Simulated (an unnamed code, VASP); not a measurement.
**One calculation of BaTiO3, two programs**

The input INCAR:

```
PREC = Accurate ; ENCUT = 1340
EDIFF = 1E-6 ; ISMEAR = 0
SIGMA = 0.02 ; LREAL = F
LASPH = T ; NELM = 120
ALGO = Normal ; ISIF = 2
LWAVE = F ; LCHARG = F
GGA = PE ; NBANDS = 28
GGA_COMPAT = F
```

KPOINTS

```
Automatic mesh
0
Gamma
  8 8 8
```

The input POSCAR:

```
BaTiO3
1.0
    4.0192509343      0.0000000000      0.0000000000
    0.0000000000      4.0192509343      0.0000000000
    0.0000000000      0.0000000000      4.0996359530
Ba Ti O
1 1 3
Direct
    0.5000000000      0.5000000000      0.5000000000
    0.0000000000      0.0000000000      0.0000000000
    0.5000000000      0.0000000000      0.0000000000
    0.0000000000      0.5000000000      0.0000000000
    0.0000000000      0.0000000000      0.5000000000
```

Input for the unnamed code:

```yaml
crystal:
  lattice:
    - [4.0192509343, 0.0, 0.0]
    - [0.0, 4.0192509343, 0.0]
    - [0.0, 0.0, 4.099635953]
  atoms:
    - { symbol: Ba, position: [0.5, 0.5, 0.5] }
    - { symbol: Ti, position: [0.0, 0.0, 0.0] }
    - { symbol: O, position: [0.5, 0.0, 0.0] }
    - { symbol: O, position: [0.0, 0.5, 0.0] }
    - { symbol: O, position: [0.0, 0.0, 0.5] }
basis:
  ecutwfc: 420
kpoints:
  mp_grid: { grid: [8, 8, 8] }
hamiltonian:
  xc: pbe
scf:
  occupations: { method: gaussian, width: 0.02 }
output:
  forces: true
  stress: true
  eigenvalues: true
```

Change from the starting cell: strain along c alone, the other axes held, atoms relaxed: +2.0 %.

Alike in both runs: task single point; functional PBE; k mesh 8 × 8 × 8; occupations gaussian, width 0.02 eV; no spin polarisation.

|  | VASP | unnamed code |
| --- | --- | --- |
| version | VASP 6.6.1 | unnamed code |
| potentials or method | VASP PAW PBE potentials, release 64 (Ba_sv, Ti_sv, O_h) | scalar-relativistic, plane waves, PAW |
| plane-wave cutoff (eV) | 1340 | 420 |
| valence electrons in the cell | 40 | 40 |

```csv
,VASP,unnamed code,unnamed code less VASP
gap on the k mesh at the Fermi level (eV),1.65,1.70,+0.053
least direct gap on the mesh (eV),1.84,1.86,+0.023
pressure (GPa),-1.6,-3.0,-1.39
"traceless stress, the component that is largest in VASP (GPa)",-2.17,-2.08,+0.088
```

Spin-orbit coupling is off throughout.

Cost of the runs:

- unnamed code: 6.1 s of wall time on 1 thread of an Arm Neoverse V2, started by `dft run input.yaml --threads 1 --pin off --max-ram 2560MiB --backend cpu --events-out ev --progress --plain --runs-dir out`.

Each time is that of a single run on a host shared with other jobs, which can slow it. A run may also have computed things that aren't shown. The unnamed code was a development build.
